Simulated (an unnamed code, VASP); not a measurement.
# Two plane-wave programs on Li

```
Li
1.0
     5.57067    0.00000    0.00000
     0.00000    5.57067    0.00000
     0.00000    0.00000    5.57067
Li
8
Cartesian
  0.0000 0.0000 0.0000
  2.7853 2.7853 2.7853
  1.3927 0.0000 2.7853
  4.1780 0.0000 2.7853
  2.7853 1.3927 0.0000
  2.7853 4.1780 0.0000
  0.0000 2.7853 1.3927
  0.0000 2.7853 4.1780
```

Alike in both runs: task relaxation of cell and atoms; functional r2SCAN; k mesh 5 × 5 × 5; occupations fermi-dirac, width 0.1 eV; no spin polarisation.

|  | VASP | unnamed code |
| --- | --- | --- |
| version | VASP 6.6.1 | unnamed code |
| potentials or method | VASP PAW PBE potentials, release 64 (Li_sv) | plane waves (500 eV) with PAW, scalar-relativistic |
| plane-wave cutoff (eV) | 600 | 500 |
| valence electrons in the cell | 24 | 24 |

|  | VASP | unnamed code | unnamed code less VASP |
| --- | --- | --- | --- |
| relaxed volume (Å³/atom) | 20.25 | 21.02 | +0.765 |
| relaxed length of the cell vector where the two differ most in proportion (Å) | 5.452 | 5.520 | +0.0678 |

VASP's potentials were made for PBE, not for r2SCAN.

Noted on VASP's run: the cutoff is under 1.25 times that of the potentials, so the pressure is a little rough.
